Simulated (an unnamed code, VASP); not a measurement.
One calculation of YSe2, two programs

File POSCAR:

```
YSe2
1.0
   -2.0825903490      2.8957880596      6.8064566753
    2.0825903490     -2.8957880596      6.8064566753
    2.0825903490      2.8957880596     -6.8064566753
Y Se
2 4
Direct
    0.8492217985      0.8492217985      0.0000000000
    0.1507782015      0.1507782015      0.0000000000
    0.7065929744      0.2065929744      0.5000000000
    0.2934070256      0.7934070256      0.5000000000
    0.7897068767      0.5000000000      0.2897068767
    0.2102931233      0.5000000000      0.7102931233
```

The input INCAR.step1:

```
SYSTEM = YSe2
PREC = Accurate
ENCUT = 520
ISMEAR = 0
SIGMA = 0.01
LREAL = .False.
LASPH = .True.
NELM = 80
NBANDS = 32
GGA = PE
ALGO = Normal
EDIFF = 1E-4
LWAVE = .True.
LCHARG = .False.
```

File INCAR.step2:

```
SYSTEM = YSe2
PREC = Accurate
ENCUT = 520
EDIFF = 1E-6
ISMEAR = 0
SIGMA = 0.01
LREAL = .False.
LASPH = .True.
NELM = 80
ALGO = Normal
ISIF = 2
LWAVE = .False.
LCHARG = .True.
METAGGA = R2SCAN
LMIXTAU = .True.
LELF = .True.
LVHAR = .True.
NBANDS = 32
ISTART = 1
```

KPOINTS

```
regular mesh
0
Gamma
  6 6 6
  0 0 0
```

Input for the unnamed code:

```yaml
crystal:
  lattice:
    - [-2.082590349, 2.8957880596, 6.8064566753]
    - [2.082590349, -2.8957880596, 6.8064566753]
    - [2.082590349, 2.8957880596, -6.8064566753]
  atoms:
    - { symbol: "Y", position: [0.8492217985, 0.8492217985, 0.0] }
    - { symbol: "Y", position: [0.1507782015, 0.1507782015, 0.0] }
    - { symbol: Se, position: [0.7065929744, 0.2065929744, 0.5] }
    - { symbol: Se, position: [0.2934070256, 0.7934070256, 0.5] }
    - { symbol: Se, position: [0.7897068767, 0.5, 0.2897068767] }
    - { symbol: Se, position: [0.2102931233, 0.5, 0.7102931233] }
kpoints:
  mp_grid: { grid: [6, 6, 6] }
hamiltonian:
  xc: r2scan
scf:
  occupations: { method: fixed }
  n_extra_bands: 5
output:
  forces: true
  stress: true
  eigenvalues: true
```

Alike in both runs: task single point; functional r2SCAN; k mesh 6 × 6 × 6; no spin polarisation.

|  | VASP | unnamed code |
| --- | --- | --- |
| version | VASP 6.6.1 | unnamed code |
| potentials or method | VASP PAW PBE potentials, release 64 (Y_sv, Se) | plane waves, PAW |
| plane-wave cutoff (eV) | 520 | 500 |
| occupations | gaussian, width 0.01 eV | fixed |
| valence electrons in the cell | 46 | 86 |

|  | VASP | unnamed code | unnamed code less VASP |
| --- | --- | --- | --- |
| gap on the k mesh at the Fermi level (eV) | 0.55 | 0.55 | +0.005 |
| pressure (GPa) | -3.6 | -3.6 | -0.02 |
| traceless stress, the component that is largest in VASP (GPa) | -0.38 | -0.40 | -0.021 |
| rms of the force components (eV/Å) | 0.209 | 0.214 | +0.0044 |

VASP's potentials were made for PBE, not for r2SCAN. Atom by atom the forces differ by 0.005 eV/Å (rms over components). VASP's potentials hold 46 valence electrons a cell and the unnamed code's 86, so a difference there can come from the potentials and not from the codes.

How long it took:

|  | unnamed code | VASP |
| --- | --- | --- |
| wall time | 25 s | not given |
| run on | 2 threads | 1 core |
| processor | Arm Neoverse V1 | Intel Xeon 6975P-C (Granite Rapids) |
| launch command | `dft run input.yaml --threads 2 --pin off --max-ram 3686MiB --backend cpu --events-out ev --progress --plain --runs-dir out` | `mpirun -np 1 vasp_std > vasp.out` |

Each time is that of a single run on a shared host, so it is rough. A time includes anything else that the run computed. The unnamed code was a development build.
